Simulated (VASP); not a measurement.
Runs of VASP 6.6.1 on ZnO. The structure is that of space group Fm-3m (No. 225), or close to it. The cells are those of the table. 

```csv
level,potentials or basis,cell,k mesh,cutoff (eV),grid for exact exchange (PRECFOCK),share of exact exchange,screening parameter,gap on the mesh (eV),pressure (GPa)
r2SCAN,"VASP PAW PBE potentials, release 64 (Zn, O_h)","a = 3.033 Å, angles 60.0°, 2 atoms",10 × 10 × 10,1480,-,-,-,1.48,(b)
HSE06,"VASP PAW PBE potentials, release 64 (Zn, O)","a = 2.927 Å, angles 60.0°, 2 atoms",8 × 8 × 8,520,Normal,0.25,0.2079 1/Å,(a),(c)
r2SCAN,"VASP PAW PBE potentials, release 64 (Zn, O_h)","a = 3.018, b = 2.988, c = 2.988 Å, angles 60.7, 59.7, 59.7°, 2 atoms",10 × 10 × 10,1480,-,-,-,1.59,5.6
HSE06,"VASP PAW PBE potentials, release 64 (Zn, O)","a = 3.018 Å, angles 60.0°, 2 atoms",8 × 8 × 8,520,Normal,0.25,0.2079 1/Å,2.67,2.4
```

Alike in all rows: task single point; no spin polarisation; smearing gaussian 0.01 eV.

Problem. Fill in the values left out.

Solution. (a) 3.23; (b) -1.7; (c) 24.7.

Caveats: the structure was generated, so it needn't be the stable form of ZnO; the PAW data sets were made with another functional, which shifts forces and pressure a little; the cell stands under pressure (at least some runs).

A k mesh can miss the band edges.

Wall times with 2 atoms in the input: r2SCAN single point (2 runs), 2.1 to 7.4 min each on one MPI rank; HSE06 single point (2 runs), 23 to 31 min each on 4 MPI ranks. They ran on various Intel Xeon processors. Launch command of the longest: `mpirun -np 4 vasp_std > vasp.out`. The times give a sense of scale, and aren't a controlled comparison. The hosts were shared, so the times are rough.
